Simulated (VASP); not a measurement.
# SrLi16Nb15O47 (a cell with a defect) in VASP: notebook, part 2 of 2

VASP 6.6.1. The steps go on from the part before.

## 3. Single point, PBE, collinear spin

Input file INCAR:

```
PREC = Accurate
ENCUT = 520
EDIFF = 1E-7
ISMEAR = 0
SIGMA = 0.01
LREAL = Auto
LASPH = True
NELM = 150
ALGO = Normal
ISIF = 2
LWAVE = False
LCHARG = True
ISPIN = 2
MAGMOM = 0 0 0 0 0 0 0 0 0 0 0 0 0 0 0 0 0.01 0 0 0 0 0 0 0 0 -0.01 0 0 -0.01 0 0 0 0 0 0 0.01 0 0 0 0 0 0.01 0 0.03 0 0 0 0 0 0 0 0 0 0.01 0 0.51 0 0.39 0 0 0.02 0 0 0 0 0 0 0 0 0 0 0 0 0 0 0 0 0 0
LORBIT = 11
NUPDOWN = 1.0
LMAXMIX = 4
GGA = PE
LELF = True
LVHAR = True
NBANDS = 316
NCORE = 4
```

Input file KPOINTS:

```
regular mesh
0
Gamma
  1 1 1
```

Input file POSCAR:

```
SrLi16Nb15O47
1.0
    5.1899002700      2.9963903200      9.3444465000
   -5.1899002700      2.9963903200      9.3444465000
    0.0000000000     -5.9927806400      9.3444465000
Li Sr Nb O
16 1 15 47
Direct
    0.3562842922      0.3562446553      0.3630328011
    0.0978454790      0.1019955574      0.1187082135
    0.3720169579      0.3608026379      0.8865832757
    0.1048495759      0.1121491412      0.6187180899
    0.3636822540      0.8531951408      0.3567455471
    0.1087073418      0.6079979842      0.1091073954
    0.3591232273      0.8514825046      0.8548423396
    0.0718767271      0.6372780394      0.5974215368
    0.8630961543      0.3569634943      0.3611248609
    0.6050017250      0.1081430385      0.1131781442
    0.8637281636      0.3532586866      0.8609455494
    0.6117892805      0.1014684526      0.6096717716
    0.8675658194      0.8555347686      0.3561814046
    0.6080189666      0.6150005413      0.1059212935
    0.8543570720      0.8609969503      0.8649746686
    0.6086455544      0.5975723794      0.6088637022
    0.4868200252      0.4789702980      0.5141702491
    0.2458837051      0.2474222524      0.2559092108
    0.4966579209      0.5002698854      0.9999876472
    0.2470947644      0.2329489024      0.7641218355
    0.5031750344      0.9942588093      0.4983702051
    0.2624533983      0.7455997607      0.2440717816
    0.4946539075      1.0077189863      0.9973446103
    0.2498626318      0.7516158881      0.7475832863
    1.0004552113      0.5013587478      0.4985762277
    0.7476243204      0.2444882215      0.2464285118
    0.9981212385      0.5041341414      0.9946111094
    0.7549089576      0.2444497767      0.7573475198
    0.9957750826      0.9966910714      0.5133685705
    0.7475046948      0.7454443426      0.2487625483
    0.9967593437      0.9891001091      1.0126178638
    0.7431091730      0.7513324828      0.7530128602
    0.1415177207      0.3210502602      0.4446440582
    0.3192997324      0.4454823416      0.1388507441
    0.4409819521      0.1430023532      0.3256022271
    0.1955296706      0.0688154447      0.3899848535
    0.3957363691      0.1916769621      0.0766606515
    0.0742990365      0.3875359832      0.1900480551
    0.1496419455      0.3309893740      0.9246564761
    0.4439409206      0.1634590702      0.8103708026
    0.2054338127      0.0554357290      0.8835127012
    0.3986733799      0.2164762033      0.5673345945
    0.0810439791      0.3933640140      0.6914619043
    0.1315039030      0.8276801690      0.4462670227
    0.3108353245      0.9669746571      0.1226987567
    0.4354867757      0.6754508178      0.2875831659
    0.1953135139      0.5729023244      0.3949498028
    0.3842159808      0.6974927441      0.0619388416
    0.0681768870      0.8997732737      0.1899455804
    0.1362245869      0.8166692648      0.9491726494
    0.3183414402      0.9496514795      0.6432347826
    0.4456414304      0.6379127523      0.8190216263
    0.2012355260      0.5684776418      0.8819597725
    0.3795209508      0.7118233266      0.5673268288
    0.0637603098      0.8931258128      0.6994075174
    0.6990682479      0.2708216478      0.4346217364
    0.8254893015      0.4458127147      0.1279856009
    0.9437079556      0.1427085333      0.3234328616
    0.6983049778      0.0621683064      0.3781585863
    0.9018294583      0.1955016266      0.0651058592
    0.5647282362      0.3936306600      0.2031852082
    0.6431039474      0.3175038102      0.9552386773
    0.8259585385      0.4450017391      0.6432327770
    0.9464166504      0.1411617089      0.8276217833
    0.6973474586      0.0676469839      0.8921950284
    0.8954786484      0.1956670819      0.5734470408
    0.5725713656      0.3864423524      0.7185327398
    0.6312547151      0.8173729556      0.4465990837
    0.8151878293      0.9432568010      0.1433599668
    0.9461499183      0.6409827897      0.3206560988
    0.7083761464      0.5655359969      0.3844098423
    0.8934666956      0.6929359325      0.0661160703
    0.5695377873      0.8874404299      0.1906340885
    0.6333280294      0.8290395601      0.9401470588
    0.8167882830      0.9455735625      0.6426150508
    0.9428531711      0.6450097211      0.8152957497
    0.6916761485      0.5730884421      0.8926279438
    0.8846417326      0.6985670671      0.5714667701
    0.5676627207      0.8967818413      0.6917482424
```

Potentials or basis: VASP PAW PBE potentials, release 64 (Li_sv, Sr_sv, Nb_sv, O).

Run with:

```
> cat potpaw_PBE.64/Li_sv/POTCAR potpaw_PBE.64/Sr_sv/POTCAR potpaw_PBE.64/Nb_sv/POTCAR potpaw_PBE.64/O/POTCAR > POTCAR
> mpirun -np 4 vasp_gam > vasp.out
```

OUTCAR:

```text
PREC = Accurate
   ENCUT = 520
   EDIFF = 1E-7
   ISMEAR = 0
   LREAL = Auto
   LASPH = True
   NELM = 150
   ISIF = 2
   ISPIN = 2
   LORBIT = 11
   NUPDOWN = 1.0
   GGA = PE

 ion  position               nearest neighbor table
   1  0.356  0.356  0.363-  42 2.05  61 2.07  47 2.12  35 2.20  33 2.21  17 3.78
   2  0.098  0.102  0.119-  45 1.97  58 2.05  49 2.08  60 2.09
   3  0.372  0.361  0.887-  37 1.91  67 1.99  53 1.99  17 3.21
   4  0.105  0.112  0.619-  64 2.05  51 2.08  33 2.10  66 2.21
   5  0.364  0.853  0.357-  54 2.00  73 2.05  46 2.09  36 2.13  17 3.21
   6  0.109  0.608  0.109-  50 2.04  34 2.07  70 2.09  72 2.25  38 2.27
   7  0.359  0.851  0.855-  41 2.00  48 2.01  79 2.11  51 2.16  52 2.18  50 2.25
   8  0.072  0.637  0.597-  78 1.93  44 2.01  76 2.03  47 2.16  43 2.25  17 3.62
   9  0.863  0.357  0.361-  71 2.02  56 2.07  66 2.09  38 2.09  58 2.22  17 3.23
  10  0.605  0.108  0.113-  69 2.07  62 2.08  35 2.10  37 2.15  65 2.27
  11  0.864  0.353  0.861-  60 2.04  64 2.17  77 2.17  43 2.17  63 2.22  62 2.23
  12  0.612  0.101  0.610-  56 2.02  75 2.02  40 2.13  42 2.15  79 2.16  17 3.27
[... 983 lines left out ...]
  external PRESSURE =      13.7843784 kB  Pullay stress =       0.0000000 kB

 VOLUME and BASIS-vectors are now :
 -----------------------------------------------------------------------------
  energy-cutoff  :      520.00
  volume of cell :      871.89
      direct lattice vectors                 reciprocal lattice vectors
     5.189900270  2.996390320  9.344446500     0.096340965  0.055622482  0.035671811
    -5.189900270  2.996390320  9.344446500    -0.096340965  0.055622482  0.035671811
     0.000000000 -5.992780640  9.344446500     0.000000000 -0.111244964  0.035671811

 POSITION                                       TOTAL-FORCE (eV/Angst)
 -----------------------------------------------------------------------------------
      0.00021     -0.04056     10.05053        -0.001162     -0.006954      0.005982
     -0.02154     -0.11259      2.97667        -0.010391     -0.003382     -0.001174
      0.05820     -3.11729     15.13242        -0.014745     -0.001480     -0.003764
     -0.03788     -3.05763      7.80931         0.004399     -0.003413     -0.004662
     -2.54052      1.50834     14.70464        -0.003638      0.001408     -0.002184
     -2.59127      1.49367      7.71676         0.000727      0.006718     -0.002145
[... 71 lines left out ...]
      0.96571      1.31924     20.13425        -0.008033     -0.013822     -0.008580
     -1.70810      0.24255     20.14843        -0.000087      0.012150     -0.009249
 -----------------------------------------------------------------------------------
    total drift:                                0.002894     -0.008034     -0.009856

  FREE ENERGIE OF THE ION-ELECTRON SYSTEM (eV)
  ---------------------------------------------------
  free  energy   TOTEN  =      -619.9797582975 eV

  energy  without entropy=     -619.9797582975  energy(sigma->0) =     -619.97975830

 total charge

# of ion       s       p       d       tot
------------------------------------------
    1        2.014   0.046   0.000   2.060
    2        2.016   0.050   0.000   2.066
    3        2.020   0.054   0.000   2.074
    4        2.013   0.045   0.000   2.058
    5        2.015   0.047   0.000   2.062
    6        2.013   0.045   0.000   2.058
[... 71 lines left out ...]
   78        1.567   3.512   0.000   5.079
   79        1.569   3.503   0.000   5.072
--------------------------------------------------
tot        141.286 262.597  32.171 436.054

 magnetization (x)

# of ion       s       p       d       tot
------------------------------------------
    1        0.000  -0.000   0.000  -0.000
    2        0.001   0.001   0.000   0.002
    3       -0.000   0.000   0.000   0.000
    4        0.000  -0.000   0.000   0.000
    5       -0.000  -0.000   0.000  -0.000
    6       -0.000  -0.000   0.000  -0.000
[... 71 lines left out ...]
   78       -0.000   0.000   0.000   0.000
   79       -0.000   0.000   0.000   0.000
--------------------------------------------------
tot          0.018   0.840  -0.024   0.834
```

Run time: 15 min. Hardware: 4 MPI ranks of Oxide Virtual Turin-like, shared host; peak memory 0.51 GiB.

Results:

- Free energy: -619.9798 eV
- Largest force: 0.075 eV/Å
- Net moment: 1.00 μB per cell
- Site moments: Li -0.00, +0.00 (each value once); Sr +0.02; Nb -0.00, +0.00, -0.02, -0.01 (each value once); O +0.00, +0.01, +0.02, -0.00, +0.43, +0.34 (each value once) μB
- Valence electrons inside the program's atomic spheres: Li 2.06, 2.07, 2.08 (each value once); Sr 8.08; Nb 10.46, 10.60, 10.47, 10.48, 10.41, 10.50, 10.43, 10.45 (each value once); O 5.07, 5.06, 5.09, 5.04, 5.08, 5.03, 5.05, 4.97, 4.98 (each value once)

Forces in eV/Å, atoms in the order of the input:
```
Li  -0.001 -0.007  0.006
Li  -0.010 -0.003 -0.001
Li  -0.015 -0.001 -0.004
Li   0.004 -0.003 -0.005
Li  -0.004  0.001 -0.002
Li   0.001  0.007 -0.002
Li  -0.003  0.001  0.003
Li   0.019  0.011  0.014
Li  -0.005 -0.005 -0.001
Li   0.003  0.001 -0.001
Li  -0.003  0.004 -0.005
Li  -0.001 -0.003 -0.001
Li   0.002  0.001 -0.006
Li   0.001 -0.002 -0.002
Li   0.003  0.002 -0.003
Li   0.009 -0.004  0.001
Sr  -0.023 -0.066 -0.014
Nb   0.005  0.010  0.031
Nb   0.000 -0.002  0.046
Nb  -0.016  0.019  0.046
Nb   0.003  0.007  0.034
Nb  -0.046 -0.002  0.006
Nb   0.000  0.026  0.036
Nb  -0.026 -0.025  0.049
Nb   0.017 -0.001  0.040
Nb  -0.014  0.009  0.032
Nb   0.016  0.022  0.046
Nb   0.013 -0.002  0.033
Nb  -0.001  0.002  0.039
Nb  -0.007  0.030  0.046
Nb  -0.003  0.025  0.052
Nb   0.001 -0.008  0.039
O   -0.004  0.008 -0.009
O    0.009 -0.009 -0.011
O   -0.009 -0.010 -0.007
O   -0.006 -0.016 -0.023
O    0.018 -0.016 -0.012
O   -0.004  0.018 -0.017
O   -0.010  0.015 -0.027
O    0.008 -0.023 -0.012
O    0.001 -0.023 -0.026
O   -0.007 -0.013  0.004
O    0.009 -0.004 -0.009
O    0.016  0.015 -0.014
O    0.020 -0.015 -0.004
O   -0.031  0.045 -0.018
O   -0.007  0.007 -0.005
O    0.004 -0.012 -0.003
O    0.024 -0.002 -0.004
O    0.001  0.006 -0.010
O    0.002 -0.002 -0.012
O   -0.017  0.004 -0.010
O   -0.004 -0.019 -0.027
O   -0.007  0.031 -0.004
O   -0.006  0.022 -0.006
O    0.058  0.034 -0.033
O    0.018 -0.020 -0.029
O   -0.001 -0.021 -0.012
O   -0.019  0.007  0.000
O    0.009 -0.016 -0.009
O    0.029  0.012 -0.007
O    0.003  0.009 -0.012
O    0.001 -0.014 -0.017
O   -0.013 -0.009 -0.015
O   -0.016 -0.007 -0.015
O    0.000 -0.005 -0.013
O    0.016 -0.004  0.016
O    0.007  0.006 -0.010
O    0.006 -0.012 -0.015
O   -0.018  0.001 -0.013
O    0.018 -0.005 -0.012
O    0.005 -0.009 -0.020
O   -0.004  0.003 -0.011
O   -0.003  0.015 -0.020
O    0.011 -0.010 -0.007
O   -0.008 -0.012 -0.004
O   -0.010  0.011 -0.008
O   -0.008 -0.014 -0.009
O    0.000  0.012 -0.009
```

Caveat: the k points lie up to 0.73 Å⁻¹ apart; the cutoff is under 1.25 times the usual one of these potentials, so pressure, stress and relaxed cells hold a basis-set (Pulay) error; the total moment is fixed, so each spin has its own Fermi level and the state may be an excited one.
